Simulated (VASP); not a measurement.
# K2Nb2O (P6mm) in VASP: further runs

Runs on K2Nb2O. Level: PBE. Tasks: single point.

Everything below comes from runs of VASP 6.6.1. Logs are shortened: lines on timing, memory, paths and dates and some standing lists are left out, and cuts for length are marked.

### Step 1. The cell of the first run

The structure is hexagonal, space group P6mm (No. 183). The conventional cell has a = 4.675 Å, b = 4.675 Å, c = 6.511 Å, α = 90.00°, β = 90.00°, γ = 120.00°. Within 3.6 Å of K (site symmetry 3m) lie 3 K at 2.70 Å and 2 Nb at 2.92 to 3.59 Å and 3 O at 3.51 Å. Within 3.6 Å of Nb (site symmetry 3m) lie 3 Nb at 2.70 Å and 3 O at 2.78 Å and 2 K at 2.92 to 3.59 Å. O (site symmetry 6mm) has 6 Nb at 2.78 Å and 6 K at 3.51 Å within 3.7 Å.

The cell was generated, and may not be a known phase.

### Step 2. Single point, PBE, collinear spin, ferromagnetic start

File INCAR:

```
  PREC = Accurate
  ENCUT = 520
  EDIFF = 1E-7
  ISMEAR = 0
  SIGMA = 0.1
  LREAL = False
  LASPH = True
  NELM = 150
  ALGO = Normal
  ISIF = 2
  LWAVE = False
  LCHARG = False
  ISPIN = 2
  MAGMOM = 0.01 0.01 0.81 0.81 0.18
  LORBIT = 11
  LMAXMIX = 4
  GGA = PE
  NBANDS = 37
```

File KPOINTS:

```
Automatic mesh
0
Gamma
  6 6 4
```

File POSCAR:

```
K2Nb2O
1.0
    4.6750535300      0.0000000000      0.0000000000
   -2.3375267700      4.0487151200      0.0000000000
    0.0000000000      0.0000000000      6.5109364200
K Nb O
2 2 1
Direct
    0.3333333300      0.6666666700      0.0864224500
    0.6666666700      0.3333333300      0.0864224500
    0.3333333300      0.6666666700      0.5354732600
    0.6666666700      0.3333333300      0.5354732600
    0.0000000000      0.0000000000      0.4304497300
```

Potentials or basis: VASP PAW PBE potentials, release 64 (K_sv, Nb_sv, O).

Run with:

```console
$ cat potpaw_PBE.64/K_sv/POTCAR potpaw_PBE.64/Nb_sv/POTCAR potpaw_PBE.64/O/POTCAR > POTCAR
$ mpirun -np 1 vasp_std > vasp.out
```

OUTCAR:

```text
PREC = Accurate
   ENCUT = 520
   EDIFF = 1E-7
   ISMEAR = 0
   LREAL = False
   LASPH = True
   NELM = 150
   ISIF = 2
   ISPIN = 2
   LORBIT = 11
   GGA = PE

 ion  position               nearest neighbor table
   1  0.333  0.667  0.086-   2 2.70   2 2.70   2 2.70   3 2.92
   2  0.667  0.333  0.086-   1 2.70   1 2.70   1 2.70   4 2.92
   3  0.333  0.667  0.535-   4 2.70   4 2.70   4 2.70   1 2.92
   4  0.667  0.333  0.535-   3 2.70   3 2.70   3 2.70   2 2.92
   5  0.000  0.000  0.430-

  LATTYP: Found a hexagonal cell.
 ALAT       =     4.6750535300
 C/A-ratio  =     1.3926977260

  Lattice vectors:

 A1 = (   4.6750535300,   0.0000000000,   0.0000000000)
 A2 = (  -2.3375267700,   4.0487151200,   0.0000000000)
 A3 = (   0.0000000000,   0.0000000000,   6.5109364200)

Analysis of symmetry for initial positions (statically):
=====================================================================
 Subroutine PRICEL returns:
 Original cell was already a primitive cell.

 Routine SETGRP: Setting up the symmetry group for a
 hexagonal supercell.

 Subroutine GETGRP returns: Found 12 space group operations
 (whereof 12 operations were pure point group operations)
 out of a pool of 24 trial point group operations.

The static configuration has the point symmetry C_6v.

Analysis of symmetry for dynamics (positions and initial velocities):
=====================================================================
 Subroutine PRICEL returns:
 Original cell was already a primitive cell.

 Routine SETGRP: Setting up the symmetry group for a
 hexagonal supercell.

 Subroutine GETGRP returns: Found 12 space group operations
 (whereof 12 operations were pure point group operations)
 out of a pool of 24 trial point group operations.

The dynamic configuration has the point symmetry C_6v.

Analysis of structural, dynamic, and magnetic symmetry:
=====================================================================
 Subroutine PRICEL returns:
 Original cell was already a primitive cell.

 Routine SETGRP: Setting up the symmetry group for a
 hexagonal supercell.

 Subroutine GETGRP returns: Found 12 space group operations
 (whereof 12 operations were pure point group operations)
 out of a pool of 24 trial point group operations.

The overall configuration has the point symmetry C_6v.

 Subroutine INISYM returns: Found 12 space group operations
 (whereof 12 operations are pure point group operations),
 and found     1 'primitive' translations

----------------------------------------------------------------------------------------

                                     Primitive cell

  volume of cell :     123.2387

  direct lattice vectors                    reciprocal lattice vectors
     4.675053530  0.000000000  0.000000000     0.213901294  0.123495970  0.000000000
    -2.337526770  4.048715120  0.000000000     0.000000000  0.246991940  0.000000000
     0.000000000  0.000000000  6.510936420     0.000000000  0.000000000  0.153587738

  length of vectors
     4.675053530  4.675053532  6.510936420     0.246991940  0.246991940  0.153587738

  position of ions in fractional coordinates (direct lattice)
     0.333333330  0.666666670  0.086422450
     0.666666670  0.333333330  0.086422450
     0.333333330  0.666666670  0.535473260
     0.666666670  0.333333330  0.535473260
     0.000000000  0.000000000  0.430449730

  ion indices of the primitive-cell ions
   primitive index   ion index
                 1           1
                 2           2
                 3           3
                 4           4
                 5           5

----------------------------------------------------------------------------------------

 KPOINTS: Automatic mesh

Automatic generation of k-mesh.
 Grid dimensions read from file:
 generate k-points for:    6    6    4

 Generating k-lattice:

  Cartesian coordinates                     Fractional coordinates (reciprocal lattice)
     0.035650216  0.020582662  0.000000000     0.166666667  0.000000000  0.000000000
     0.000000000  0.041165323  0.000000000     0.000000000  0.166666667  0.000000000
     0.000000000  0.000000000  0.038396935     0.000000000  0.000000000  0.250000000

  Length of vectors
     0.041165323  0.041165323  0.038396935

  Shift w.r.t. Gamma in fractional coordinates (k-lattice)
     0.000000000  0.000000000  0.000000000

 Subroutine IBZKPT returns following result:
 ===========================================

 Found     21 irreducible k-points:

 Following reciprocal coordinates:
            Coordinates               Weight
  0.000000  0.000000  0.000000      1.000000
  0.166667  0.000000  0.000000      6.000000
  0.333333  0.000000  0.000000      6.000000
  0.500000  0.000000  0.000000      3.000000
  0.166667  0.166667  0.000000      6.000000
  0.333333  0.166667  0.000000     12.000000
[... 13 lines left out ...]
  0.333333  0.166667  0.500000     12.000000
  0.333333  0.333333  0.500000      2.000000
   k-points           NKPTS =     21   k-points in BZ     NKDIM =     21   number of bands    NBANDS=     37
   number of dos      NEDOS =    301   number of ions     NIONS =      5
   total plane-waves  NPLWV =  62208
   dimension x,y,z NGX =    36 NGY =   36 NGZ =   48
   dimension x,y,z NGXF=    72 NGYF=   72 NGZF=   96
   ions per type =               2   2   1
   NGX,Y,Z   is equivalent  to a cutoff of  12.80, 12.80, 12.26 a.u.
   NGXF,Y,Z  is equivalent  to a cutoff of  25.60, 25.60, 24.51 a.u.
 SYSTEM =  unknown system
   PREC   = accura    normal or accurate (medium, high low for compatibility)
   ISTART =      0    job   : 0-new  1-cont  2-samecut
   ICHARG =      2    charge: 1-file 2-atom 10-const
   ISPIN  =      2    spin polarized calculation?
   LNONCOLLINEAR =      F non collinear calculations
   LSORBIT =      F    spin-orbit coupling
   LASPH  =      T    aspherical Exc in radial PAW
   ENCUT  =  520.0 eV  38.22 Ry    6.18 a.u.   8.69  8.69 12.11*2*pi/ulx,y,z
   NELM   =    150;   NELMIN=  2; NELMDL= -5     # of ELM steps
   EDIFF  = 0.1E-06   stopping-criterion for ELM
   LREAL  =      F    real-space projection
   EDIFFG = 0.1E-05   stopping-criterion for IOM
   NSW    =      0    number of steps for IOM
   IBRION =     -1    ionic relax: 0-MD 1-quasi-New 2-CG
   NFREE  =      0    steps in history (QN), initial steepest desc. (CG)
   ISIF   =      2    stress and relaxation
   ISYM   =      2    0-nonsym 1-usesym 2-fastsym
   POTIM  = 0.5000    time-step for ionic-motion
   TEBEG  =    0.0;   TEEND  =   0.0 temperature during run
   PSTRESS=    0.0 pullay stress
   NELECT =      50.0000    total number of electrons
   NUPDOWN=      -1.0000    fix difference up-down
   EMIN   =  10.00;   EMAX   =-10.00  energy-range for DOS
   EFERMI =   0.00;   METHOD = LEGACY
   ISMEAR =     0;   SIGMA  =   0.10  broadening in eV -4-tet -1-fermi 0-gaus
   EFERMI_NEDOS =   21; number of points for ismear=-14 and -15
   IALGO  =     38    algorithm
   IMIX   =      4    mixing-type and parameters
     AMIX     =   0.40;   BMIX     =  1.00
     AMIX_MAG =   1.60;   BMIX_MAG =  1.00
  volume/ion in A,a.u.               =      24.65       166.33
  Fermi-wavevector in a.u.,A,eV,Ry     =   1.211944  2.290241 19.984337  1.468807
  Thomas-Fermi vector in A             =   2.347443
   LORBIT       =     11    0 simple, 1 ext, 2 COOP (PROOUT), +10 PAW based schemes
   GGA     = PE    functional components
   LHFCALC =     F    Hartree Fock is set to
   AEXX    =    0.0000 exact exchange contribution
   IVDW    =     0    specifies the selected vdW correction
   LEPSILON=     F    determine dielectric tensor
   LRPA    =     F    only Hartree local field effects (RPA)
 spin polarized calculation
 Gauss-broadening in eV      SIGMA  =   0.10
  energy-cutoff  :      520.00
  volume of cell :      123.24
 maximum number of plane-waves:      3333
 NGX is ok and might be reduce to    36

 number of electron      50.0000001 magnetization       2.3600211

 Free energy of the ion-electron system (eV)
  ---------------------------------------------------
  ext. energy  EPLUGINS =         0.00000000
  ---------------------------------------------------
  free energy    TOTEN  =       -21.48294821 eV

  energy without entropy =      -21.46534234  energy(sigma->0) =      -21.47414528

 E-fermi :   4.2898     XC(G=0):  -9.2197

 val. band max:        4.2754400700   @ k =   0.3333   0.3333   0.0000
 cond. band min:       4.2989699973   @ k =   0.0000   0.0000   0.5000
 fundamental gap:      0.0235299273
 Fermi energy:         4.2897860282

 spin component 1

 k-point     1 :       0.0000    0.0000    0.0000
  band No.  band energies     occupation
      1     -50.7230      1.00000
      2     -50.4271      1.00000
      3     -28.8738      1.00000
      4     -28.0213      1.00000
      5     -27.1530      1.00000
      6     -27.1530      1.00000
[... 29 lines left out ...]
     36       8.5814      0.00000
     37       8.5814      0.00000
[... 768 lines left out ...]
      6     -26.8095      1.00000
[... 29 lines left out ...]
     36       8.8804      0.00000
     37       9.0164      0.00000
 Fermi energy:         4.2897860282

 spin component 2

 k-point     1 :       0.0000    0.0000    0.0000
  band No.  band energies     occupation
      1     -50.2078      1.00000
      2     -49.9250      1.00000
      3     -28.8666      1.00000
      4     -28.0117      1.00000
      5     -26.5483      1.00000
      6     -26.5483      1.00000
[... 29 lines left out ...]
     36       8.6408      0.00000
     37       8.6408      0.00000
[... 798 lines left out ...]
     36       9.0288      0.00000
     37       9.0290      0.00000

------------------------ aborting loop because EDIFF is reached ----------------------------------------

  FORCE on cell =-STRESS in cart. coord.  units (eV):
  Direction    XX          YY          ZZ          XY          YZ          ZX
  --------------------------------------------------------------------------------------
  -------------------------------------------------------------------------------------
  Total       -1.5910485     -1.5910485      0.8981662      0.0000000      0.0000000      0.0000000
  in kB      -20.6845810    -20.6845810     11.6766974      0.0000000      0.0000000      0.0000000
  external PRESSURE =      -9.8974882 kB  Pullay stress =       0.0000000 kB

 VOLUME and BASIS-vectors are now :
 -----------------------------------------------------------------------------
  energy-cutoff  :      520.00
  volume of cell :      123.24
      direct lattice vectors                 reciprocal lattice vectors
     4.675053530  0.000000000  0.000000000     0.213901294  0.123495970  0.000000000
    -2.337526770  4.048715120  0.000000000     0.000000000  0.246991940  0.000000000
     0.000000000  0.000000000  6.510936420     0.000000000  0.000000000  0.153587738

 POSITION                                       TOTAL-FORCE (eV/Angst)
 -----------------------------------------------------------------------------------
     -0.00000      2.69914      0.56269        -0.000000      0.000000     -0.553102
      2.33753      1.34957      0.56269         0.000000     -0.000000     -0.553102
     -0.00000      2.69914      3.48643        -0.000000     -0.000000      0.809416
      2.33753      1.34957      3.48643        -0.000000      0.000000      0.809416
      0.00000      0.00000      2.80263         0.000000      0.000000     -0.512628
 -----------------------------------------------------------------------------------
    total drift:                                0.000000      0.000000      0.000621

  FREE ENERGIE OF THE ION-ELECTRON SYSTEM (eV)
  ---------------------------------------------------
  free  energy   TOTEN  =       -21.4829482091 eV

  energy  without entropy=      -21.4653423443  energy(sigma->0) =      -21.47414528

 total charge

# of ion       s       p       d       tot
------------------------------------------
    1        1.986   5.577   0.090   7.653
    2        1.986   5.577   0.090   7.653
    3        2.192   5.925   2.603  10.720
    4        2.192   5.925   2.603  10.720
    5        1.594   3.157   0.000   4.752
--------------------------------------------------
tot          9.949  26.160   5.388  41.497

 magnetization (x)

# of ion       s       p       d       tot
------------------------------------------
    1       -0.001   0.004   0.004   0.007
    2       -0.001   0.004   0.004   0.007
    3        0.031   0.027   0.736   0.794
    4        0.031   0.027   0.736   0.794
    5        0.003   0.138   0.000   0.141
--------------------------------------------------
tot          0.063   0.201   1.480   1.744
```

Wall time 3.4 min (1 thread of Intel Xeon Platinum 8488C (Sapphire Rapids), shared host); peak memory 0.36 GiB.

What came out:

| Item | Value |
| --- | --- |
| Free energy | -21.4829 eV |
| Pressure | -1.0 GPa |
| Largest force | 0.809 eV/Å |
| Net moment | 2.36 μB per cell |
| Site moments | K +0.01; Nb +0.79; O +0.14 μB |
| Valence electrons inside the program's atomic spheres | K 7.65; Nb 10.72; O 4.75 |

Forces in eV/Å, atoms in the order of the input:
```
K    0.000  0.000 -0.553
K    0.000  0.000 -0.553
Nb   0.000  0.000  0.809
Nb   0.000  0.000  0.809
O    0.000  0.000 -0.513
```

### Step 3. Single point, PBE, collinear spin

This run uses another cell than the first one, of 26.71 Å³/atom.

File INCAR:

```
PREC = Accurate ; ENCUT = 520
EDIFF = 1E-6 ; ISMEAR = 0
SIGMA = 0.1 ; LREAL = F
LASPH = T ; NELM = 150
ALGO = Normal ; ISIF = 2
LWAVE = F ; LCHARG = F
ISPIN = 2 ; MAGMOM = 0.01 0.01 0.53 0.53 0.04
LORBIT = 11 ; LMAXMIX = 4
GGA = PE ; NBANDS = 37
```

File KPOINTS:

```
regular mesh
0
Gamma
  6 6 4
```

File POSCAR:

```
K2Nb2O
1.0
    4.5429327406      0.0000000028      0.0000000000
   -2.2714663727      3.9342951597      0.0000000000
    0.0000000000      0.0000000000      7.4718886064
K Nb O
2 2 1
Direct
    0.3333333333      0.6666666667      0.1250367444
    0.6666666667      0.3333333333      0.1250367444
    0.3333333333      0.6666666667      0.6113034474
    0.6666666667      0.3333333333      0.6113034474
    0.0000000000      0.0000000000      0.2015607665
```

Potentials or basis: VASP PAW PBE potentials, release 64 (K_sv, Nb_sv, O).

Run with:

```console
$ cat potpaw_PBE.64/K_sv/POTCAR potpaw_PBE.64/Nb_sv/POTCAR potpaw_PBE.64/O/POTCAR > POTCAR
$ mpirun -np 1 vasp_std > vasp.out
```

Run time: 5.3 min. Hardware: 1 thread of Intel Xeon Platinum 8488C (Sapphire Rapids), shared host; peak memory 0.39 GiB.

The run converged. Its results:

| Item | Value |
| --- | --- |
| Free energy | -22.1253 eV |
| Pressure | 0.0 GPa |
| Largest force | 0.012 eV/Å |
| Net moment | 1.78 μB per cell |
| Site moments | K +0.01; Nb +0.54; O +0.03 μB |
| Valence electrons inside the program's atomic spheres | K 7.65; Nb 10.82; O 4.85 |

Forces on the atoms (eV/Å):
```
K    0.000  0.000  0.012
K    0.000  0.000  0.012
Nb   0.000  0.000 -0.006
Nb   0.000  0.000 -0.006
O    0.000  0.000 -0.011
```

Stress tensor (GPa, compression positive):
```
 0.16  0.00  0.00
 0.00  0.16  0.00
 0.00  0.00 -0.17
```

Levels at points of the mesh, in eV from the Fermi level:
Spin up:
```
           k point  band 23  band 24  band 25  band 26  band 27  band 28  band 29  band 30
(0.00, 0.00, 0.00)    -0.52    -0.52     0.54     0.54     0.83     0.83     1.55     1.85
(0.50, 0.00, 0.00)    -0.78    -0.74    -0.40    -0.24     0.33     0.88     1.18     3.36
(0.00, 0.00, 0.50)    -0.49    -0.49     0.30     0.53     0.53     0.82     0.82     2.02
(0.50, 0.00, 0.50)    -0.85    -0.79    -0.78    -0.14     0.75     0.79     1.28     3.37
```
Spin down:
```
           k point  band 22  band 23  band 24  band 25  band 26  band 27
(0.00, 0.00, 0.00)    -0.55    -0.08    -0.08     0.88     0.88     1.28
(0.50, 0.00, 0.00)    -0.53    -0.38    -0.35     0.02     0.51     0.74
(0.00, 0.00, 0.50)    -0.04    -0.04     0.03     0.56     0.87     0.87
(0.50, 0.00, 0.50)    -0.51    -0.42    -0.35    -0.32     0.69     1.16
```
